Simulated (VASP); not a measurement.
# B2P3 (P4/mbm) in VASP: single point with PBE

Aim: the single point of B2P3 with PBE.

Program: VASP 6.6.1. These are calculated values, not measurements. Logs are shortened: lines on timing, memory, paths and dates and some standing lists are left out, and cuts for length are marked.

## Step 1: The cell of the first run

It takes space group P4/mbm (No. 127, tetragonal). The conventional cell has a = 6.583 Å, b = 6.583 Å, c = 3.160 Å, α = 90.00°, β = 90.00°, γ = 90.00°. B (site symmetry m2m) has 2 P at 1.85 Å within 2.4 Å. Within 2.4 Å of P (site symmetry m2m) lie 2 B at 1.85 Å and 1 P at 2.29 Å. Within 3.4 Å of P (site symmetry 4/m) lie 6 P at 2.61 to 3.16 Å and 8 B at 2.82 Å.

The cell was generated, and may not be a known phase.

## Step 2: Single point, PBE

File INCAR:

```
SYSTEM = B2P3
ALGO     = Normal         ! electronic algorithm
EDIFF    = 1E-6           ! SCF threshold, eV
ENCUT    = 500            ! plane-wave cutoff, eV
GGA      = PE             ! functional
GGA_COMPAT= .FALSE.      
ISIF     = 2              ! what is computed and relaxed
ISMEAR   = 0              ! smearing method
LASPH    = .TRUE.         ! aspherical terms in the spheres
LCHARG   = .TRUE.         ! write CHGCAR
LELF     = .TRUE.         ! ELF
LREAL    = .FALSE.        ! projectors in reciprocal space
LVHAR    = .TRUE.       
LWAVE    = .FALSE.        ! write WAVECAR
NBANDS   = 32             ! bands
NELM     = 120            ! most SCF steps
PREC     = Accurate       ! precision mode
SIGMA    = 0.2            ! smearing width, eV
```

File KPOINTS:

```
k-points
0
G
  3 3 4
  0 0 0
```

File POSCAR:

```
B2P3
1.0
    6.5828570489      0.0000000000      0.0000000000
    0.0000000000      6.5828570489      0.0000000000
    0.0000000000      0.0000000000      3.1597484498
B P
4 6
Direct
    0.7747067677      0.2747067677      0.0000000000
    0.7252932323      0.7747067677      0.0000000000
    0.2252932323      0.7252932323      0.0000000000
    0.2747067677      0.2252932323      0.0000000000
    0.8771259255      0.3771259255      0.5000000000
    0.6228740745      0.8771259255      0.5000000000
    0.1228740745      0.6228740745      0.5000000000
    0.3771259255      0.1228740745      0.5000000000
    0.5000000000      0.5000000000      0.5000000000
    0.0000000000      0.0000000000      0.5000000000
```

Potentials or basis: VASP PAW PBE potentials, release 64 (B, P).

Started as:

```
$ cat potpaw_PBE.64/B/POTCAR potpaw_PBE.64/P/POTCAR > POTCAR
$ mpirun -np 1 vasp_std > vasp.out
```

OUTCAR:

```text
SYSTEM = B2P3
   EDIFF = 1E-6
   ENCUT = 500
   GGA = PE
   ISIF = 2
   ISMEAR = 0
   LASPH = .TRUE.
   LREAL = .FALSE.
   NELM = 120
   PREC = Accurate

 ion  position               nearest neighbor table
   1  0.775  0.275  0.000-   5 1.85   5 1.85
   2  0.725  0.775  0.000-   6 1.85   6 1.85
   3  0.225  0.725  0.000-   7 1.85   7 1.85
   4  0.275  0.225  0.000-   8 1.85   8 1.85
   5  0.877  0.377  0.500-   1 1.85   1 1.85   7 2.29  10 2.61   9 2.61
   6  0.623  0.877  0.500-   2 1.85   2 1.85   8 2.29  10 2.61   9 2.61
   7  0.123  0.623  0.500-   3 1.85   3 1.85   5 2.29  10 2.61   9 2.61
   8  0.377  0.123  0.500-   4 1.85   4 1.85   6 2.29  10 2.61   9 2.61
   9  0.500  0.500  0.500-   5 2.61   6 2.61   7 2.61   8 2.61
  10  0.000  0.000  0.500-   5 2.61   6 2.61   7 2.61   8 2.61

  LATTYP: Found a simple tetragonal cell.
 ALAT       =     6.5828570489
 C/A-ratio  =     0.4799965162

  Lattice vectors:

 A1 = (   6.5828570489,   0.0000000000,   0.0000000000)
 A2 = (   0.0000000000,   6.5828570489,   0.0000000000)
 A3 = (   0.0000000000,   0.0000000000,   3.1597484498)

Analysis of symmetry for initial positions (statically):
=====================================================================
 Subroutine PRICEL returns:
 Original cell was already a primitive cell.

 Routine SETGRP: Setting up the symmetry group for a
 simple tetragonal supercell.

 Subroutine GETGRP returns: Found 16 space group operations
 (whereof  8 operations were pure point group operations)
 out of a pool of 16 trial point group operations.

The static configuration has the point symmetry C_4h.
 The point group associated with its full space group is D_4h.

Analysis of symmetry for dynamics (positions and initial velocities):
=====================================================================
 Subroutine PRICEL returns:
 Original cell was already a primitive cell.

 Routine SETGRP: Setting up the symmetry group for a
 simple tetragonal supercell.

 Subroutine GETGRP returns: Found 16 space group operations
 (whereof  8 operations were pure point group operations)
 out of a pool of 16 trial point group operations.

The dynamic configuration has the point symmetry C_4h.
 The point group associated with its full space group is D_4h.

 Subroutine INISYM returns: Found 16 space group operations
 (whereof  8 operations are pure point group operations),
 and found     1 'primitive' translations

----------------------------------------------------------------------------------------

                                     Primitive cell

  volume of cell :     136.9246

  direct lattice vectors                    reciprocal lattice vectors
     6.582857049  0.000000000  0.000000000     0.151909724  0.000000000  0.000000000
     0.000000000  6.582857049  0.000000000     0.000000000  0.151909724  0.000000000
     0.000000000  0.000000000  3.159748450     0.000000000  0.000000000  0.316480890

  length of vectors
     6.582857049  6.582857049  3.159748450     0.151909724  0.151909724  0.316480890

  position of ions in fractional coordinates (direct lattice)
     0.774706768  0.274706768  0.000000000
     0.725293232  0.774706768  0.000000000
     0.225293232  0.725293232  0.000000000
     0.274706768  0.225293232  0.000000000
     0.877125926  0.377125926  0.500000000
     0.622874074  0.877125926  0.500000000
     0.122874074  0.622874074  0.500000000
     0.377125926  0.122874074  0.500000000
     0.500000000  0.500000000  0.500000000
     0.000000000  0.000000000  0.500000000

  ion indices of the primitive-cell ions
   primitive index   ion index
                 1           1
                 2           2
                 3           3
                 4           4
                 5           5
                 6           6
                 7           7
                 8           8
                 9           9
                10          10

----------------------------------------------------------------------------------------

 KPOINTS: k-points

Automatic generation of k-mesh.
 Grid dimensions read from file:
 generate k-points for:    3    3    4

 Generating k-lattice:

  Cartesian coordinates                     Fractional coordinates (reciprocal lattice)
     0.050636575  0.000000000  0.000000000     0.333333333  0.000000000  0.000000000
     0.000000000  0.050636575  0.000000000     0.000000000  0.333333333  0.000000000
     0.000000000  0.000000000  0.079120222     0.000000000  0.000000000  0.250000000

  Length of vectors
     0.050636575  0.050636575  0.079120222

  Shift w.r.t. Gamma in fractional coordinates (k-lattice)
     0.000000000  0.000000000  0.000000000

 Subroutine IBZKPT returns following result:
 ===========================================

 Found      9 irreducible k-points:

 Following reciprocal coordinates:
            Coordinates               Weight
  0.000000  0.000000  0.000000      1.000000
  0.333333  0.000000  0.000000      4.000000
  0.333333  0.333333  0.000000      4.000000
  0.000000  0.000000  0.250000      2.000000
  0.333333  0.000000  0.250000      8.000000
  0.333333  0.333333  0.250000      8.000000
  0.000000  0.000000  0.500000      1.000000
  0.333333  0.000000  0.500000      4.000000
  0.333333  0.333333  0.500000      4.000000
   k-points           NKPTS =      9   k-points in BZ     NKDIM =      9   number of bands    NBANDS=     32
   number of dos      NEDOS =    301   number of ions     NIONS =     10
   total plane-waves  NPLWV =  55296
   dimension x,y,z NGX =    48 NGY =   48 NGZ =   24
   dimension x,y,z NGXF=    96 NGYF=   96 NGZF=   48
   ions per type =               4   6
   NGX,Y,Z   is equivalent  to a cutoff of  12.12, 12.12, 12.63 a.u.
   NGXF,Y,Z  is equivalent  to a cutoff of  24.24, 24.24, 25.25 a.u.
 SYSTEM =  B2P3
   PREC   = accura    normal or accurate (medium, high low for compatibility)
   ISTART =      0    job   : 0-new  1-cont  2-samecut
   ICHARG =      2    charge: 1-file 2-atom 10-const
   ISPIN  =      1    spin polarized calculation?
   LNONCOLLINEAR =      F non collinear calculations
   LSORBIT =      F    spin-orbit coupling
   LASPH  =      T    aspherical Exc in radial PAW
   ENCUT  =  500.0 eV  36.75 Ry    6.06 a.u.  12.00 12.00  5.76*2*pi/ulx,y,z
   NELM   =    120;   NELMIN=  2; NELMDL= -5     # of ELM steps
   EDIFF  = 0.1E-05   stopping-criterion for ELM
   LREAL  =      F    real-space projection
   EDIFFG = 0.1E-04   stopping-criterion for IOM
   NSW    =      0    number of steps for IOM
   IBRION =     -1    ionic relax: 0-MD 1-quasi-New 2-CG
   NFREE  =      0    steps in history (QN), initial steepest desc. (CG)
   ISIF   =      2    stress and relaxation
   ISYM   =      2    0-nonsym 1-usesym 2-fastsym
   POTIM  = 0.5000    time-step for ionic-motion
   TEBEG  =    0.0;   TEEND  =   0.0 temperature during run
   PSTRESS=    0.0 pullay stress
   NELECT =      42.0000    total number of electrons
   NUPDOWN=      -1.0000    fix difference up-down
   EMIN   =  10.00;   EMAX   =-10.00  energy-range for DOS
   EFERMI =   0.00;   METHOD = LEGACY
   ISMEAR =     0;   SIGMA  =   0.20  broadening in eV -4-tet -1-fermi 0-gaus
   EFERMI_NEDOS =   21; number of points for ismear=-14 and -15
   IALGO  =     38    algorithm
   IMIX   =      4    mixing-type and parameters
     AMIX     =   0.40;   BMIX     =  1.00
     AMIX_MAG =   1.60;   BMIX_MAG =  1.00
  volume/ion in A,a.u.               =      13.69        92.40
  Fermi-wavevector in a.u.,A,eV,Ry     =   1.104072  2.086394 16.585168  1.218975
  Thomas-Fermi vector in A             =   2.240540
   LORBIT       =      0    0 simple, 1 ext, 2 COOP (PROOUT), +10 PAW based schemes
   GGA     = PE    functional components
   LHFCALC =     F    Hartree Fock is set to
   AEXX    =    0.0000 exact exchange contribution
   IVDW    =     0    specifies the selected vdW correction
   LEPSILON=     F    determine dielectric tensor
   LRPA    =     F    only Hartree local field effects (RPA)
 non-spin polarized calculation
 Gauss-broadening in eV      SIGMA  =   0.20
  energy-cutoff  :      500.00
  volume of cell :      136.92
 maximum number of plane-waves:      3486
   NGX = 25   NGY = 25   NGZ = 11

 number of electron      42.0000002 magnetization

 Free energy of the ion-electron system (eV)
  ---------------------------------------------------
  ext. energy  EPLUGINS =         0.00000000
  ---------------------------------------------------
  free energy    TOTEN  =       -49.17676763 eV

  energy without entropy =      -49.12436416  energy(sigma->0) =      -49.15056590

 E-fermi :   6.9870     XC(G=0): -10.6937

 val. band max:        6.9463926160   @ k =   0.3333   0.3333   0.2500
 cond. band min:       7.0572083249   @ k =   0.0000   0.0000   0.5000
 fundamental gap:      0.1108157089
 Fermi energy:         6.9869814676

 k-point     1 :       0.0000    0.0000    0.0000
  band No.  band energies     occupation
      1      -8.5246      2.00000
      2      -6.7551      2.00000
      3      -6.0063      2.00000
      4      -6.0063      2.00000
      5      -5.0022      2.00000
      6      -2.9559      2.00000
[... 24 lines left out ...]
     31      10.9268      0.00000
     32      10.9268      0.00000

 k-point     2 :       0.3333    0.0000    0.0000
  band No.  band energies     occupation
      1      -8.2245      2.00000
      2      -7.4006      2.00000
      3      -6.1236      2.00000
      4      -6.0174      2.00000
      5      -4.1625      2.00000
      6      -3.4849      2.00000
[... 24 lines left out ...]
     31      11.2100      0.00000
     32      11.5582      0.00000

 k-point     3 :       0.3333    0.3333    0.0000
  band No.  band energies     occupation
      1      -7.9385      2.00000
      2      -7.3257      2.00000
      3      -6.8025      2.00000
      4      -6.3569      2.00000
      5      -3.3931      2.00000
      6      -3.1178      2.00000
[... 24 lines left out ...]
     31      11.4793      0.00000
     32      11.6109      0.00000

 k-point     4 :       0.0000    0.0000    0.2500
  band No.  band energies     occupation
      1      -7.8468      2.00000
      2      -6.0878      2.00000
      3      -5.3168      2.00000
      4      -5.3168      2.00000
      5      -4.3516      2.00000
      6      -2.3847      2.00000
[... 24 lines left out ...]
     31      11.0359      0.00000
     32      11.0360      0.00000

 k-point     5 :       0.3333    0.0000    0.2500
  band No.  band energies     occupation
      1      -7.5469      2.00000
      2      -6.7249      2.00000
      3      -5.4480      2.00000
      4      -5.3338      2.00000
      5      -3.5085      2.00000
      6      -2.8626      2.00000
[... 24 lines left out ...]
     31      10.9110      0.00000
     32      11.7212      0.00000

 k-point     6 :       0.3333    0.3333    0.2500
  band No.  band energies     occupation
      1      -7.2613      2.00000
      2      -6.6506      2.00000
      3      -6.1240      2.00000
      4      -5.6794      2.00000
      5      -2.7461      2.00000
      6      -2.4897      2.00000
[... 24 lines left out ...]
     31      11.3445      0.00000
     32      11.6453      0.00000

 k-point     7 :       0.0000    0.0000    0.5000
  band No.  band energies     occupation
      1      -6.7221      2.00000
      2      -4.9777      2.00000
      3      -4.0435      2.00000
      4      -4.0435      2.00000
      5      -3.3658      2.00000
      6      -3.0957      2.00000
[... 24 lines left out ...]
     31       9.8094      0.00000
     32      10.5544      0.00000

 k-point     8 :       0.3333    0.0000    0.5000
  band No.  band energies     occupation
      1      -6.4192      2.00000
      2      -5.5907      2.00000
      3      -4.2782      2.00000
      4      -4.1005      2.00000
      5      -2.8479      2.00000
      6      -2.4236      2.00000
[... 24 lines left out ...]
     31      10.0794      0.00000
     32      10.8212      0.00000

 k-point     9 :       0.3333    0.3333    0.5000
  band No.  band energies     occupation
      1      -6.1302      2.00000
      2      -5.5140      2.00000
      3      -4.9682      2.00000
      4      -4.5050      2.00000
      5      -2.6183      2.00000
      6      -2.1430      2.00000
[... 24 lines left out ...]
     31      11.2844      0.00000
     32      11.9220      0.00000

------------------------ aborting loop because EDIFF is reached ----------------------------------------

  FORCE on cell =-STRESS in cart. coord.  units (eV):
  Direction    XX          YY          ZZ          XY          YZ          ZX
  --------------------------------------------------------------------------------------
  -------------------------------------------------------------------------------------
  Total       -0.7037526     -0.7037526     -0.0675454      0.0000000      0.0000000      0.0000000
  in kB       -8.2347278     -8.2347278     -0.7903605      0.0000000      0.0000000      0.0000000
  external PRESSURE =      -5.7532720 kB  Pullay stress =       0.0000000 kB

 VOLUME and BASIS-vectors are now :
 -----------------------------------------------------------------------------
  energy-cutoff  :      500.00
  volume of cell :      136.92
      direct lattice vectors                 reciprocal lattice vectors
     6.582857049  0.000000000  0.000000000     0.151909724  0.000000000  0.000000000
     0.000000000  6.582857049  0.000000000     0.000000000  0.151909724  0.000000000
     0.000000000  0.000000000  3.159748450     0.000000000  0.000000000  0.316480890

 POSITION                                       TOTAL-FORCE (eV/Angst)
 -----------------------------------------------------------------------------------
      5.09978      1.80836      0.00000         0.025995      0.025995      0.000000
      4.77450      5.09978      0.00000        -0.025995      0.025995      0.000000
      1.48307      4.77450      0.00000        -0.025995     -0.025995     -0.000000
      1.80836      1.48307      0.00000         0.025995     -0.025995     -0.000000
      5.77399      2.48257      1.57987        -0.050015     -0.050015      0.000000
      4.10029      5.77399      1.57987         0.050015     -0.050015      0.000000
      0.80886      4.10029      1.57987         0.050015      0.050015      0.000000
      2.48257      0.80886      1.57987        -0.050015      0.050015     -0.000000
      3.29143      3.29143      1.57987         0.000000      0.000000      0.000000
      0.00000      0.00000      1.57987         0.000000      0.000000      0.000000
 -----------------------------------------------------------------------------------
    total drift:                                0.000000      0.000000     -0.000000

  FREE ENERGIE OF THE ION-ELECTRON SYSTEM (eV)
  ---------------------------------------------------
  free  energy   TOTEN  =       -49.1767676338 eV

  energy  without entropy=      -49.1243641611  energy(sigma->0) =      -49.15056590
```

Run time: 35 s. Hardware: 1 thread of Intel Xeon 8481C, shared host; peak memory 0.23 GiB.

Results:

```
Free energy            : -49.1768 eV
Pressure               : -0.6 GPa
Largest force          : 0.071 eV/Å
Band gap on the k mesh : zero (bands 21 and 22 overlap by 1.16 eV)
```

Forces on the atoms (eV/Å):
```
B    0.026  0.026  0.000
B   -0.026  0.026  0.000
B   -0.026 -0.026  0.000
B    0.026 -0.026  0.000
P   -0.050 -0.050  0.000
P    0.050 -0.050  0.000
P    0.050  0.050  0.000
P   -0.050  0.050  0.000
P    0.000  0.000  0.000
P    0.000  0.000  0.000
```

Stress tensor (GPa, compression positive):
```
-0.82  0.00  0.00
 0.00 -0.82  0.00
 0.00  0.00 -0.08
```

Caveat: the k points lie up to 0.50 Å⁻¹ apart, too coarse for converged energies and pressures of a metal.

The gap in the log of VASP goes by the Fermi energy; the results here count the filled bands.